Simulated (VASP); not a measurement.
Runs of VASP 6.6.1 on CaSe. The structure is that of space group F-43m (No. 216), or close to it. The cells are those of the table. 

```tsv
cell	gap on the mesh (eV)	pressure (GPa)
a = 4.628, b = 4.628, c = 4.589 Å, angles 60.3, 60.3, 59.4°, 2 atoms	3.08	-0.9
a = 4.552, b = 4.552, c = 4.434 Å, angles 60.9, 60.9, 58.3°, 2 atoms	3.20	1.6
a = 4.706, b = 4.706, c = 4.745 Å, angles 59.7, 59.7, 60.5°, 2 atoms	(a)	-2.8
a = 4.667 Å, angles 60.0°, 2 atoms	3.01	-1.9
a = 4.590, b = 4.590, c = 4.511 Å, angles 60.6, 60.6, 58.9°, 2 atoms	3.15	(b)
```

Alike in all rows: task single point; level PBEsol+D4; potentials or basis VASP PAW PBE potentials, release 64 (Ca_sv, Se); no spin polarisation; k mesh 5 × 5 × 5; cutoff (eV) 500; smearing gaussian 0.02 eV.

Task: Estimate the missing entries.

Result: (a) 2.90; (b) 0.3.

Caveats: the PAW data sets were made with another functional, which shifts forces and pressure a little; an odd mesh through Γ misses points on the zone boundary, where band edges can lie (at least some runs).

A k mesh can miss the band edges, and the runs leave out spin-orbit coupling on Se.

Time and hardware: 5 timed runs behind this (PBEsol+D4 single point; inputs of 2 atoms) took 22 to 26 s of wall time each (median 23 s), on one MPI rank of Intel Xeon Platinum 8259CL (Skylake/Cascade Lake). Launch command: `mpirun -np 1 vasp_std > vasp.out`. The hosts were shared with other jobs.
